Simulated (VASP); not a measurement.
LiCl, 2 atoms in the cell. It takes space group R-3m (No. 166, trigonal). Conventional cell: a = 3.558 Å, b = 3.558 Å, c = 8.923 Å, α = 90.00°, β = 90.00°, γ = 120.00°. Within 3.3 Å of Li (site symmetry -3m) lie 6 Cl at 2.54 Å. Within 3.3 Å of Cl (site symmetry -3m) lie 6 Li at 2.54 Å.  This cell differs from its parent crystal: epitaxial 111 strain -1.6%.

* Program: VASP 6.6.1
* Task: single point
* Functional: HSE06
* Potentials or basis: VASP PAW PBE potentials, release 64 (Li_sv, Cl)
* Cutoff: 520 eV
* k mesh: 6 × 6 × 6
* Occupations: gaussian, width 0.01 eV
* Spin: no spin polarisation
* Dipole correction: no
* Grid for exact exchange (PRECFOCK): Normal
* Further INCAR settings: ALGO = Normal; EDIFF = 1e-07; NBANDS = 12
* Share of exact exchange: 0.25
* Screening parameter: 0.2079 1/Å

Potentials or basis: VASP PAW PBE potentials, release 64 (Li_sv, Cl).

Launch:

```sh
$ cat potpaw_PBE.64/Li_sv/POTCAR potpaw_PBE.64/Cl/POTCAR > POTCAR
$ cp INCAR.step1 INCAR
$ mpirun -np 1 vasp_std > vasp.out
$ cp INCAR.step2 INCAR
$ mpirun -np 1 vasp_std > vasp.out
```

Hardware: 1 thread of Intel(R) Xeon(R) Platinum 8488C (Sapphire Rapids) (shared host).

**Question.** Estimate the wall time of this run.

**Answer.** Wall time 19 min on 1 thread of Intel(R) Xeon(R) Platinum 8488C (Sapphire Rapids), on a shared host, peak memory 0.27 GiB. Counts: k points 32.
